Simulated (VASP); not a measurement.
Wanted: the native input for a VASP 6.6.1 run.

```
Task                   : single point
Functional             : PBE
Potentials or basis    : VASP PAW PBE potentials, release 64 (Ti_sv, In_d, Te)
Cutoff                 : 500 eV
k mesh                 : 3 × 3 × 3
Occupations            : gaussian, width 0.1 eV
Spin                   : no spin polarisation
Dipole correction      : no
Further INCAR settings : ALGO = Normal; EDIFF = 1e-06; NBANDS = 37
```

The structure of TiIn2Te3 lies in POSCAR:

```
TiIn2Te3
1.0
    3.1986234800      1.8467261300      5.3505258700
   -3.1986234800      1.8467261300      5.3505258700
    0.0000000000     -3.6934522500      5.3505258700
Ti In Te
1 2 3
Direct
    0.5000000000      0.5000000000      0.5000000000
    0.1245568100      0.1245568100      0.1245568100
    0.8754431900      0.8754431900      0.8754431900
    0.5000000000      0.5000000000      0.0000000000
    0.5000000000      0.0000000000      0.5000000000
    0.0000000000      0.5000000000      0.5000000000
```

The cell was generated, and may not be a known phase.

These files were run (other wordings do the same):

INCAR

```
SYSTEM = TiIn2Te3
ALGO     = Normal         ! electronic algorithm
EDIFF    = 1E-6           ! SCF threshold, eV
ENCUT    = 500            ! plane-wave cutoff, eV
GGA      = PE             ! functional
GGA_COMPAT= .FALSE.      
ISIF     = 2              ! what is computed and relaxed
ISMEAR   = 0              ! smearing method
LASPH    = .TRUE.         ! aspherical terms in the spheres
LCHARG   = .FALSE.        ! write CHGCAR
LREAL    = .FALSE.        ! projectors in reciprocal space
LWAVE    = .FALSE.        ! write WAVECAR
NBANDS   = 37             ! bands
NELM     = 120            ! most SCF steps
PREC     = Accurate       ! precision mode
SIGMA    = 0.1            ! smearing width, eV
```

KPOINTS

```
k-points
0
G
  3 3 3
  0 0 0
```

Potentials or basis: VASP PAW PBE potentials, release 64 (Ti_sv, In_d, Te).

Command:

```sh
$ cat potpaw_PBE.64/Ti_sv/POTCAR potpaw_PBE.64/In_d/POTCAR potpaw_PBE.64/Te/POTCAR > POTCAR
$ mpirun -np 1 vasp_std > vasp.out
```

Results of the run:

| Property | Result |
| --- | --- |
| Pressure | -3.4 GPa |
| Largest force | 0.129 eV/Å |
| Band gap on the k mesh | zero (bands 28 and 29 overlap by 0.50 eV) |

Caveat: the k points lie up to 0.40 Å⁻¹ apart, too coarse for converged energies and pressures of a metal; spin-orbit coupling is left out, which moves the levels of the heavy elements.

It took 110 s on 1 thread of Intel(R) Xeon(R) Processor (Emerald Rapids) (shared host), peak memory 0.33 GiB.
